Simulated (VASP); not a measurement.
Write the native input for VASP 6.6.1 that does the following.

```
Task                   : single point
Functional             : r2SCAN
Potentials or basis    : VASP PAW PBE potentials, release 64 (Tl_d, Pt)
Cutoff                 : 520 eV
k mesh                 : 4 × 4 × 4
Occupations            : fermi-dirac, width 0.1 eV
Spin                   : no spin polarisation
Dipole correction      : no
Further INCAR settings : ALGO = Normal; EDIFF = 1e-07; NBANDS = 44
```

TlPt:

```
Tl Pt
1.0
     2.81003    4.88574    0.00257
    -2.82572    4.89480    0.00331
    -0.00062    0.00281    4.66943
Tl Pt
3 3
Cartesian
  -0.1575 4.8144 4.4382
  -1.1743 7.3463 0.0734
  -1.4462 2.5447 4.6334
  0.0703 0.1594 0.1296
  -0.0931 3.2385 2.2883
  -0.0109 6.3579 2.2785
```

The input as run:

POSCAR

```
TlPt
1.0
    2.8100332500      4.8857423100      0.0025665300
   -2.8257188600      4.8947985400      0.0033121800
   -0.0006170100      0.0028097200      4.6694299200
Tl Pt
3 3
Direct
    0.4654620000      0.5184200000      0.9498540000
    0.5446480000      0.9571930000      0.0147420000
    0.0038720000      0.5154350000      0.9919260000
    0.0288230000      0.0037760000      0.0277450000
    0.3154190000      0.3464980000      0.4896500000
    0.6498480000      0.6499780000      0.4871370000
```

INCAR.step1

```
SYSTEM = TlPt
PREC     = Accurate       ! precision mode
ENCUT    = 520            ! plane-wave cutoff, eV
ISMEAR   = -1             ! smearing method
SIGMA    = 0.1            ! smearing width, eV
LREAL    = .False.        ! projectors in reciprocal space
LASPH    = .True.         ! aspherical terms in the spheres
NELM     = 100            ! most SCF steps
NBANDS   = 44             ! bands
GGA      = PE             ! functional
ALGO     = Normal         ! electronic algorithm
EDIFF    = 1E-4           ! SCF threshold, eV
LWAVE    = .True.         ! write WAVECAR
LCHARG   = .False.        ! write CHGCAR
```

INCAR.step2

```
SYSTEM = TlPt
PREC     = Accurate       ! precision mode
ENCUT    = 520            ! plane-wave cutoff, eV
EDIFF    = 1E-7           ! SCF threshold, eV
ISMEAR   = -1             ! smearing method
SIGMA    = 0.1            ! smearing width, eV
LREAL    = .False.        ! projectors in reciprocal space
LASPH    = .True.         ! aspherical terms in the spheres
NELM     = 100            ! most SCF steps
ALGO     = Normal         ! electronic algorithm
ISIF     = 2              ! what is computed and relaxed
LWAVE    = .False.        ! write WAVECAR
LCHARG   = .False.        ! write CHGCAR
METAGGA  = R2SCAN         ! meta-GGA
LMIXTAU  = .True.       
NBANDS   = 44             ! bands
ISTART   = 1
```

KPOINTS

```
regular mesh
0
Gamma
  4 4 4
  0 0 0
```

Potentials or basis: VASP PAW PBE potentials, release 64 (Tl_d, Pt).

Command:

```bash
$ cat potpaw_PBE.64/Tl_d/POTCAR potpaw_PBE.64/Pt/POTCAR > POTCAR
$ cp INCAR.step1 INCAR
$ mpirun -np 1 vasp_std > vasp.out
$ cp INCAR.step2 INCAR
$ mpirun -np 1 vasp_std > vasp.out
```

It gave:

```json
{
 "Pressure": "11.5 GPa",
 "Largest force": "4.166 eV/Å",
 "Band gap on the k mesh": "zero (an odd number of electrons rules out a gap without spin polarisation)"
}
```

Caveat: the cell stands under pressure; the PAW data sets were made with another functional, which shifts forces and pressure a little; spin-orbit coupling is left out, which moves the levels of the heavy elements.

Wall time 8.2 min on 1 thread of AMD EPYC 9R45 96-Core Processor (Zen 5), on a shared host, peak memory 0.32 GiB.
